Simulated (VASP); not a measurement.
The system is Ti.

```xyz
1
Lattice="-1.6410 1.6410 1.6410 1.6410 -1.6410 1.6410 1.6410 1.6410 -1.6410" Properties=species:S:1:pos:R:3 pbc="T T T"
Ti    0.0000    0.0000    0.0000
```

This isn't the form of Ti at room conditions, which is hcp.

- Program: VASP 6.6.1
- Task: relaxation of cell and atoms
- Functional: PBE0
- Potentials or basis: VASP PAW PBE potentials, release 64 (Ti_sv)
- Cutoff: 550 eV
- k mesh: 6 × 6 × 6
- Occupations: fermi-dirac, width 0.05 eV
- Spin: no spin polarisation

At the start: pressure -3.0 GPa; volume 17.68 Å³/atom.

**Question.** Where does the relaxation end?

**Answer.** Over 3 steps the energy falls by 4.2 meV/atom and the volume is 17.24 Å³/atom (-2.4 %); space group Im-3m (No. 229, to 0.1 Å) before and after.

The path:
| step | energy change (eV) | largest force (eV/Å) | pressure (GPa) | volume (Å³) |
| --- | --- | --- | --- | --- |
| 1 | 0.0000 | 0.0000 | -2.99 | 17.68 |
| 2 | -0.0004 | 0.0000 | 3.04 | 16.85 |
| 3 | -0.0042 | 0.0000 | 0.06 | 17.24 |

Final structure:
```
Ti
1.0
    -1.62754    1.62754    1.62754
     1.62754   -1.62754    1.62754
     1.62754    1.62754   -1.62754
Ti
1
Direct
  0.00000 0.00000 0.00000
```

Caveat: the k points lie up to 0.45 Å⁻¹ apart in the final cell, too coarse for converged energies and pressures of a metal; the PAW data sets were made with another functional, which shifts forces and pressure a little.

The PBE0 cell relaxation behind this took 8.2 min of wall time on 8 MPI ranks of AMD EPYC 7R13 (Zen 3). Command: `mpirun -np 8 vasp_std > vasp.out`. The host was shared with other jobs, which can slow a run.
